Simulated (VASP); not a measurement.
# AgI (I-4m2) in VASP: single point with PBE

Aim: the single point of AgI with PBE.

Program: VASP 6.6.1. These are calculated values, not measurements. Logs are shortened: lines on timing, memory, paths and dates and some standing lists are left out, and cuts for length are marked.

## 1. The cell of the first run

The typed cell holds 2 atoms: a = 4.688 Å, b = 4.688 Å, c = 4.688 Å, α = 120.04°, β = 120.04°, γ = 89.93°.

## 2. Single point, PBE

INCAR reads:

```
PREC = Accurate ; ENCUT = 500
EDIFF = 1E-6 ; ISMEAR = -1
SIGMA = 0.02 ; LREAL = False
LASPH = True ; NELM = 120
ALGO = Normal ; ISIF = 2
LWAVE = False ; LCHARG = True
GGA = PE ; LELF = True
LVHAR = True ; NBANDS = 16
GGA_COMPAT = False
```

KPOINTS reads:

```
Automatic mesh
0
Gamma
  8 8 8
```

POSCAR reads:

```
AgI
1.0
   -2.3424442863      2.3424442863      3.3169320059
    2.3424442863     -2.3424442863      3.3169320059
    2.3424442863      2.3424442863     -3.3169320059
Ag I
1 1
Direct
    0.2500000000      0.7500000000      0.5000000000
    0.0000000000      0.0000000000      0.0000000000
```

Potentials or basis: VASP PAW PBE potentials, release 64 (Ag, I).

The run is started by

```
$ cat potpaw_PBE.64/Ag/POTCAR potpaw_PBE.64/I/POTCAR > POTCAR
$ mpirun -np 1 vasp_std > vasp.out
```

OUTCAR:

```text
PREC = Accurate
   ENCUT = 500
   EDIFF = 1E-6
   ISMEAR = -1
   LREAL = False
   LASPH = True
   NELM = 120
   ISIF = 2
   GGA = PE

 ion  position               nearest neighbor table
   1  0.250  0.750  0.500-   2 2.87   2 2.87   2 2.87   2 2.87
   2  0.000  0.000  0.000-   1 2.87   1 2.87   1 2.87   1 2.87

  LATTYP: Found a body centered tetragonal cell.
 ALAT       =     4.6848885726
 C/A-ratio  =     1.4160131899

  Lattice vectors:

 A1 = (  -2.3424442863,   2.3424442863,   3.3169320059)
 A2 = (   2.3424442863,  -2.3424442863,   3.3169320059)
 A3 = (   2.3424442863,   2.3424442863,  -3.3169320059)

Analysis of symmetry for initial positions (statically):
=====================================================================
 Subroutine PRICEL returns:
 Original cell was already a primitive cell.

 Routine SETGRP: Setting up the symmetry group for a
 body centered tetragonal supercell.

 Subroutine GETGRP returns: Found  8 space group operations
 (whereof  8 operations were pure point group operations)
 out of a pool of 16 trial point group operations.

The static configuration has the point symmetry D_2d.

Analysis of symmetry for dynamics (positions and initial velocities):
=====================================================================
 Subroutine PRICEL returns:
 Original cell was already a primitive cell.

 Routine SETGRP: Setting up the symmetry group for a
 body centered tetragonal supercell.

 Subroutine GETGRP returns: Found  8 space group operations
 (whereof  8 operations were pure point group operations)
 out of a pool of 16 trial point group operations.

The dynamic configuration has the point symmetry D_2d.

 Subroutine INISYM returns: Found  8 space group operations
 (whereof  8 operations are pure point group operations),
 and found     1 'primitive' translations

----------------------------------------------------------------------------------------

                                     Primitive cell

  volume of cell :      72.8006

  direct lattice vectors                    reciprocal lattice vectors
    -2.342444286  2.342444286  3.316932006     0.000000000  0.213452249  0.150741709
     2.342444286 -2.342444286  3.316932006     0.213452249  0.000000000  0.150741709
     2.342444286  2.342444286 -3.316932006     0.213452249  0.213452249  0.000000000

  length of vectors
     4.687870348  4.687870348  4.687870348     0.261313844  0.261313844  0.301867065

  position of ions in fractional coordinates (direct lattice)
     0.250000000  0.750000000  0.500000000
     0.000000000  0.000000000  0.000000000

  ion indices of the primitive-cell ions
   primitive index   ion index
                 1           1
                 2           2

----------------------------------------------------------------------------------------

 KPOINTS: Automatic mesh

Automatic generation of k-mesh.
 Grid dimensions read from file:
 generate k-points for:    8    8    8

 Generating k-lattice:

  Cartesian coordinates                     Fractional coordinates (reciprocal lattice)
     0.000000000  0.026681531  0.018842714     0.125000000  0.000000000  0.000000000
     0.026681531  0.000000000  0.018842714     0.000000000  0.125000000  0.000000000
     0.026681531  0.026681531  0.000000000     0.000000000  0.000000000  0.125000000

  Length of vectors
     0.032664231  0.032664231  0.037733383

  Shift w.r.t. Gamma in fractional coordinates (k-lattice)
     0.000000000  0.000000000  0.000000000

 Subroutine IBZKPT returns following result:
 ===========================================

 Found     59 irreducible k-points:

 Following reciprocal coordinates:
            Coordinates               Weight
  0.000000  0.000000  0.000000      1.000000
  0.125000  0.000000  0.000000      8.000000
  0.250000  0.000000  0.000000      8.000000
  0.375000 -0.000000  0.000000      8.000000
  0.500000  0.000000  0.000000      4.000000
  0.125000  0.125000  0.000000      8.000000
[... 16 lines left out ...]
  0.250000  0.125000  0.125000     16.000000
  0.375000  0.125000  0.125000      8.000000
 [... further k-points ...]
   k-points           NKPTS =     59   k-points in BZ     NKDIM =     59   number of bands    NBANDS=     16
   number of dos      NEDOS =    301   number of ions     NIONS =      2
   total plane-waves  NPLWV =  46656
   dimension x,y,z NGX =    36 NGY =   36 NGZ =   36
   dimension x,y,z NGXF=    72 NGYF=   72 NGZF=   72
   ions per type =               1   1
   NGX,Y,Z   is equivalent  to a cutoff of  12.77, 12.77, 12.77 a.u.
   NGXF,Y,Z  is equivalent  to a cutoff of  25.53, 25.53, 25.53 a.u.
 SYSTEM =  unknown system
   PREC   = accura    normal or accurate (medium, high low for compatibility)
   ISTART =      0    job   : 0-new  1-cont  2-samecut
   ICHARG =      2    charge: 1-file 2-atom 10-const
   ISPIN  =      1    spin polarized calculation?
   LNONCOLLINEAR =      F non collinear calculations
   LSORBIT =      F    spin-orbit coupling
   LASPH  =      T    aspherical Exc in radial PAW
   ENCUT  =  500.0 eV  36.75 Ry    6.06 a.u.   8.55  8.55  8.55*2*pi/ulx,y,z
   NELM   =    120;   NELMIN=  2; NELMDL= -5     # of ELM steps
   EDIFF  = 0.1E-05   stopping-criterion for ELM
   LREAL  =      F    real-space projection
   EDIFFG = 0.1E-04   stopping-criterion for IOM
   NSW    =      0    number of steps for IOM
   IBRION =     -1    ionic relax: 0-MD 1-quasi-New 2-CG
   NFREE  =      0    steps in history (QN), initial steepest desc. (CG)
   ISIF   =      2    stress and relaxation
   ISYM   =      2    0-nonsym 1-usesym 2-fastsym
   POTIM  = 0.5000    time-step for ionic-motion
   TEBEG  =    0.0;   TEEND  =   0.0 temperature during run
   PSTRESS=    0.0 pullay stress
   NELECT =      18.0000    total number of electrons
   NUPDOWN=      -1.0000    fix difference up-down
   EMIN   =  10.00;   EMAX   =-10.00  energy-range for DOS
   EFERMI =   0.00;   METHOD = LEGACY
   ISMEAR =    -1;   SIGMA  =   0.02  broadening in eV -4-tet -1-fermi 0-gaus
   EFERMI_NEDOS =   21; number of points for ismear=-14 and -15
   IALGO  =     38    algorithm
   IMIX   =      4    mixing-type and parameters
     AMIX     =   0.40;   BMIX     =  1.00
     AMIX_MAG =   1.60;   BMIX_MAG =  1.00
  volume/ion in A,a.u.               =      36.40       245.64
  Fermi-wavevector in a.u.,A,eV,Ry     =   1.027513  1.941718 14.364798  1.055783
  Thomas-Fermi vector in A             =   2.161462
   LORBIT       =      0    0 simple, 1 ext, 2 COOP (PROOUT), +10 PAW based schemes
   GGA     = PE    functional components
   LHFCALC =     F    Hartree Fock is set to
   AEXX    =    0.0000 exact exchange contribution
   IVDW    =     0    specifies the selected vdW correction
   LEPSILON=     F    determine dielectric tensor
   LRPA    =     F    only Hartree local field effects (RPA)
 non-spin polarized calculation
  energy-cutoff  :      500.00
  volume of cell :       72.80
 maximum number of plane-waves:      1868
 NGX is ok and might be reduce to    36
   NGX = 17   NGY = 17   NGZ = 17

 number of electron      18.0000004 magnetization

 Free energy of the ion-electron system (eV)
  ---------------------------------------------------
  ext. energy  EPLUGINS =         0.00000000
  ---------------------------------------------------
  free energy    TOTEN  =        -4.79209356 eV

  energy without entropy =       -4.79209356  energy(sigma->0) =       -4.79209356

 E-fermi :   2.9027     XC(G=0):  -8.1494

 val. band max:        2.4703883556   @ k =   0.0000   0.0000   0.0000
 cond. band min:       3.8147797608   @ k =   0.0000   0.0000   0.0000
 fundamental gap:      1.3443914051
 Fermi energy:         2.9027001170

 k-point     1 :       0.0000    0.0000    0.0000
  band No.  band energies     occupation
      1     -10.0089      2.00000
      2      -1.3966      2.00000
      3      -1.3959      2.00000
      4      -1.3959      2.00000
      5      -0.3516      2.00000
      6      -0.3507      2.00000
[... 8 lines left out ...]
     15      12.4412      0.00000
     16      12.4554      0.00000

 k-point     2 :       0.1250    0.0000    0.0000
  band No.  band energies     occupation
      1      -9.9748      2.00000
      2      -1.4128      2.00000
      3      -1.3718      2.00000
      4      -1.3712      2.00000
      5      -0.3545      2.00000
      6      -0.3537      2.00000
[... 8 lines left out ...]
     15      11.9205      0.00000
     16      11.9861      0.00000

 k-point     3 :       0.2500    0.0000    0.0000
  band No.  band energies     occupation
      1      -9.8902      2.00000
      2      -1.4231      2.00000
      3      -1.3139      2.00000
      4      -1.3129      2.00000
      5      -0.3535      2.00000
      6      -0.3530      2.00000
[... 8 lines left out ...]
     15      11.7154      0.00000
     16      11.9005      0.00000

 k-point     4 :       0.3750   -0.0000    0.0000
  band No.  band energies     occupation
      1      -9.8025      2.00000
      2      -1.3585      2.00000
      3      -1.2596      2.00000
      4      -1.2581      2.00000
      5      -0.3375      2.00000
      6      -0.3375      2.00000
[... 8 lines left out ...]
     15      12.3749      0.00000
     16      12.3769      0.00000

 k-point     5 :       0.5000    0.0000    0.0000
  band No.  band energies     occupation
      1      -9.7652      2.00000
      2      -1.2789      2.00000
      3      -1.2387      2.00000
      4      -1.2371      2.00000
      5      -0.3251      2.00000
      6      -0.3250      2.00000
[... 8 lines left out ...]
     15      13.2390      0.00000
     16      13.2453      0.00000

 k-point     6 :       0.1250    0.1250    0.0000
  band No.  band energies     occupation
      1      -9.9237      2.00000
      2      -1.4323      2.00000
      3      -1.3421      2.00000
      4      -1.3207      2.00000
      5      -0.3710      2.00000
      6      -0.3412      2.00000
[... 8 lines left out ...]
     15      11.8906      0.00000
     16      12.8169      0.00000

 k-point     7 :       0.2500    0.1250    0.0000
  band No.  band energies     occupation
      1      -9.8377      2.00000
      2      -1.4013      2.00000
      3      -1.2806      2.00000
      4      -1.2689      2.00000
      5      -0.3731      2.00000
      6      -0.3270      2.00000
[... 8 lines left out ...]
     15      12.3388      0.00000
     16      12.9276      0.00000

 k-point     8 :       0.3750    0.1250    0.0000
  band No.  band energies     occupation
      1      -9.7663      2.00000
      2      -1.2830      2.00000
      3      -1.2435      2.00000
      4      -1.2237      2.00000
      5      -0.3491      2.00000
      6      -0.3270      2.00000
[... 8 lines left out ...]
     15      12.2267      0.00000
     16      13.3171      0.00000

 k-point     9 :       0.5000    0.1250    0.0000
  band No.  band energies     occupation
      1      -9.7539      2.00000
      2      -1.3054      2.00000
      3      -1.2022      2.00000
      4      -1.1940      2.00000
      5      -0.3351      2.00000
      6      -0.3221      2.00000
[... 8 lines left out ...]
     15      12.8965      0.00000
     16      13.2756      0.00000
[... 172 lines left out ...]
 k-point    19 :       0.5000    0.3750    0.0000
  band No.  band energies     occupation
      1      -9.6971      2.00000
      2      -1.5714      2.00000
      3      -0.9902      2.00000
      4      -0.9610      2.00000
      5      -0.2907      2.00000
      6      -0.2751      2.00000
[... 8 lines left out ...]
     15      13.4179      0.00000
     16      14.2149      0.00000

 k-point    20 :      -0.3750    0.3750    0.0000
  band No.  band energies     occupation
      1      -9.7343      2.00000
      2      -1.6117      2.00000
      3      -1.0376      2.00000
      4      -1.0347      2.00000
      5      -0.3649      2.00000
      6      -0.2870      2.00000
[... 8 lines left out ...]
     15      13.0463      0.00000
     16      15.4325      0.00000

 k-point    21 :       0.5000    0.5000    0.0000
  band No.  band energies     occupation
      1      -9.6849      2.00000
      2      -1.6316      2.00000
      3      -0.9372      2.00000
      4      -0.9339      2.00000
      5      -0.2758      2.00000
      6      -0.2461      2.00000
[... 8 lines left out ...]
     15      13.1995      0.00000
     16      14.1764      0.00000

 k-point    22 :       0.1250    0.1250    0.1250
  band No.  band energies     occupation
      1      -9.8263      2.00000
      2      -1.4708      2.00000
      3      -1.2336      2.00000
      4      -1.2197      2.00000
      5      -0.3867      2.00000
      6      -0.3169      2.00000
[... 8 lines left out ...]
     15      12.8243      0.00000
     16      13.9852      0.00000

 k-point    23 :       0.2500    0.1250    0.1250
  band No.  band energies     occupation
      1      -9.7553      2.00000
      2      -1.3746      2.00000
      3      -1.2086      2.00000
      4      -1.1273      2.00000
      5      -0.3577      2.00000
      6      -0.3225      2.00000
[... 8 lines left out ...]
     15      13.2222      0.00000
     16      13.7654      0.00000

 k-point    24 :       0.3750    0.1250    0.1250
  band No.  band energies     occupation
      1      -9.7253      2.00000
      2      -1.2825      2.00000
      3      -1.2137      2.00000
      4      -1.0581      2.00000
      5      -0.3807      2.00000
      6      -0.3095      2.00000
[... 8 lines left out ...]
     15      13.0836      0.00000
     16      13.6871      0.00000

 [... further k-points ...]
[... 5 lines left out ...]
  --------------------------------------------------------------------------------------
  -------------------------------------------------------------------------------------
  Total       -0.0171831     -0.0171831     -0.0211398      0.0000000      0.0000000      0.0000000
  in kB       -0.3781623     -0.3781623     -0.4652382      0.0000000      0.0000000      0.0000000
  external PRESSURE =      -0.4071876 kB  Pullay stress =       0.0000000 kB

 VOLUME and BASIS-vectors are now :
 -----------------------------------------------------------------------------
  energy-cutoff  :      500.00
  volume of cell :       72.80
      direct lattice vectors                 reciprocal lattice vectors
    -2.342444286  2.342444286  3.316932006     0.000000000  0.213452249  0.150741709
     2.342444286 -2.342444286  3.316932006     0.213452249  0.000000000  0.150741709
     2.342444286  2.342444286 -3.316932006     0.213452249  0.213452249  0.000000000

 POSITION                                       TOTAL-FORCE (eV/Angst)
 -----------------------------------------------------------------------------------
      2.34244      0.00000      1.65847         0.000000     -0.000000     -0.000000
      0.00000      0.00000      0.00000        -0.000000      0.000000      0.000000
 -----------------------------------------------------------------------------------
    total drift:                                0.000000     -0.000000      0.000000

  FREE ENERGIE OF THE ION-ELECTRON SYSTEM (eV)
  ---------------------------------------------------
  free  energy   TOTEN  =        -4.7920935625 eV

  energy  without entropy=       -4.7920935625  energy(sigma->0) =       -4.79209356
```

It took 49 s on 1 thread of Intel Xeon Platinum 8375C at 2.90GHz (Ice Lake), shared host; peak memory 0.24 GiB.

Results:

| Quantity | Value |
| --- | --- |
| Free energy | -4.7921 eV |
| Pressure | 0.0 GPa |
| Band gap on the k mesh | 1.34 eV, direct |

Levels at points of the mesh, in eV from the valence-band top:
| k point | band 6 | band 7 | band 8 | band 9 | band 10 | band 11 | band 12 | band 13 |
| --- | --- | --- | --- | --- | --- | --- | --- | --- |
| (0.00, 0.00, 0.00) | -2.82 | 0.00 | 0.00 | 0.00 | 1.34 | 5.85 | 5.85 | 5.85 |
| (0.50, 0.00, 0.00) | -2.80 | -2.70 | -0.64 | -0.64 | 2.79 | 6.30 | 6.31 | 7.10 |
| (0.50, 0.50, 0.00) | -2.72 | -2.38 | -1.59 | -1.59 | 3.78 | 3.86 | 8.31 | 9.43 |
| (0.50, 0.50, 0.50) | -2.72 | -2.39 | -1.59 | -1.59 | 3.79 | 3.86 | 8.30 | 9.43 |

Caveat: spin-orbit coupling is left out, which moves the levels of the heavy elements. Expect the measured gap to be larger: semilocal functionals such as PBE lack the derivative discontinuity.
